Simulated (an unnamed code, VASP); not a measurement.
## YPdF2 in VASP and in the unnamed code

File INCAR:

```
PREC = Accurate
ENCUT = 520
EDIFF = 1E-6
ISMEAR = 0
SIGMA = 0.1
LREAL = False
LASPH = True
NELM = 80
ALGO = Normal
ISIF = 2
LWAVE = False
LCHARG = True
GGA = PE
LELF = True
LVHAR = True
NBANDS = 26
```

File KPOINTS:

```
Automatic mesh
0
Gamma
  6 6 4
```

The input POSCAR:

```
YPdF2
1.0
    3.3006203600      0.0000000000      0.0000000000
   -1.6503101800      2.8584210800      0.0000000000
    0.0000000000      0.0000000000      5.3618006900
Y Pd F
1 1 2
Direct
    0.0000000000      0.0000000000      0.5000000000
    0.0000000000      0.0000000000      0.0000000000
    0.3333333300      0.6666666700      0.8215414200
    0.6666666700      0.3333333300      0.1784585800
```

Input for the unnamed code:

```yaml
crystal:
  lattice:
    - [3.30062036, 0.0, 0.0]
    - [-1.65031018, 2.85842108, 0.0]
    - [0.0, 0.0, 5.36180069]
  atoms:
    - { symbol: "Y", position: [0.0, 0.0, 0.5] }
    - { symbol: Pd, position: [0.0, 0.0, 0.0] }
    - { symbol: F, position: [0.33333333, 0.66666667, 0.82154142] }
    - { symbol: F, position: [0.66666667, 0.33333333, 0.17845858] }
basis:
  ecutwfc: 420
kpoints:
  mp_grid: { grid: [6, 6, 4] }
hamiltonian:
  xc: pbe
scf:
  occupations: { method: gaussian, width: 0.1 }
  lower_state_search: "off"
output:
  forces: true
  stress: true
  eigenvalues: true
```

Alike in both runs: task single point; functional PBE; k mesh 6 × 6 × 4; occupations gaussian, width 0.1 eV; no spin polarisation.

|  | VASP | unnamed code |
| --- | --- | --- |
| version | VASP 6.6.1 | unnamed code |
| potentials or method | VASP PAW PBE potentials, release 64 (Y_sv, Pd, F) | scalar-relativistic, plane waves, PAW |
| plane-wave cutoff (eV) | 520 | 420 |
| valence electrons in the cell | 35 | 43 |

The unnamed code gave:

```
gap on the k mesh at the Fermi level (eV) : none
rms of the force components (eV/Å)        : 1.279
```

Task: What did VASP give for the same quantities?

Result: gap on the k mesh at the Fermi level (eV): none; rms of the force components (eV/Å): 1.270.

Atom by atom the forces differ by 0.009 eV/Å (rms over components). A gap of «none» marks a metal or a gap that the smearing closes. VASP's potentials hold 35 valence electrons a cell and the unnamed code's 43, so a difference there can come from the potentials and not from the codes.

The k mesh is coarse, so the values compare programs but aren't converged.

How long it took:

- unnamed code: 1.4 s of wall time on 1 thread of an Arm Neoverse V2, started by `dft run input.yaml --threads 1 --pin off --max-ram 2048MiB --backend cpu --events-out ev --progress --plain --runs-dir out`.

Each time is that of a single run on a host shared with other jobs, which can slow it. A run may also have computed things that aren't shown. The unnamed code was a development build. These times show the scale of the cost.
